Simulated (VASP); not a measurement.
Set up this calculation in VASP 6.6.1, as the native input.

```yaml
Task: single point
Functional: PBEsol
Potentials_or_basis: VASP PAW PBE potentials, release 64 (Ir)
Cutoff: 500 eV
k_mesh: 20 × 20 × 20
Occupations: gaussian, width 0.1 eV
Spin: no spin polarisation
Dipole_correction: no
Further_INCAR_settings: ALGO = Normal; EDIFF = 1e-06; NBANDS = 10
```

The structure of Ir lies in POSCAR:

```
Ir
1.0
   -1.5380119687      1.5380119687      1.5380119687
    1.5380119687     -1.5380119687      1.5380119687
    1.5380119687      1.5380119687     -1.5380119687
Ir
1
Direct
    0.0000000000      0.0000000000      0.0000000000
```

This isn't the form of Ir at room conditions, which is fcc.

These files were run (other wordings do the same):

INCAR

```
PREC     = Accurate       # precision mode
ENCUT    = 500            # plane-wave cutoff, eV
EDIFF    = 1E-6           # SCF threshold, eV
ISMEAR   = 0              # smearing method
SIGMA    = 0.1            # smearing width, eV
LREAL    = False          # projectors in reciprocal space
LASPH    = True           # aspherical terms in the spheres
NELM     = 120            # most SCF steps
ALGO     = Normal         # electronic algorithm
ISIF     = 2              # what is computed and relaxed
LWAVE    = False          # write WAVECAR
LCHARG   = False          # write CHGCAR
GGA      = PS             # functional
NBANDS   = 10             # bands
GGA_COMPAT= False
```

KPOINTS

```
Automatic mesh
0
Gamma
  20 20 20
```

Potentials or basis: VASP PAW PBE potentials, release 64 (Ir).

Run with:

```bash
$ cat potpaw_PBE.64/Ir/POTCAR > POTCAR
$ mpirun -np 1 vasp_std > vasp.out
```

It gave:

- Pressure: 0.9 GPa
- Band gap on the k mesh: zero (an odd number of electrons rules out a gap without spin polarisation)

Caveat: the PAW data sets were made with another functional, which shifts forces and pressure a little; spin-orbit coupling is left out, which moves the levels of the heavy elements.

Run time: 24 s on 1 thread of Intel Xeon 8481C, on a shared host, peak memory 0.16 GiB.
